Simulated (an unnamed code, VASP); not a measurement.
Mo: VASP beside the unnamed code

```
CELL_PARAMETERS angstrom
2.74968 0.00000 0.00000
-1.37484 2.38129 0.00000
0.00000 0.00000 4.92345
ATOMIC_POSITIONS crystal
Mo 0.33333 0.66667 0.75000
Mo 0.66667 0.33333 0.25000
```

Alike in both runs: functional PBE; k mesh 8 × 8 × 4; occupations gaussian, width 0.05 eV; no spin polarisation.

The unnamed code relaxed the structure, and its values are those at the end. VASP's run is a single point on that final structure, the one shown.

|  | VASP | unnamed code |
| --- | --- | --- |
| version | VASP 6.6.1 | unnamed code |
| potentials or method | VASP PAW PBE potentials, release 64 (Mo_sv) | scalar-relativistic, plane waves, PAW |
| plane-wave cutoff (eV) | 500 | 420 |
| valence electrons in the cell | 28 | 28 |

```csv
,VASP,unnamed code,unnamed code less VASP
gap on the k mesh at the Fermi level (eV),none,none,-
pressure (GPa),0.4,-0.1,-0.50
```

A gap of «none» marks a metal or a gap that the smearing closes.
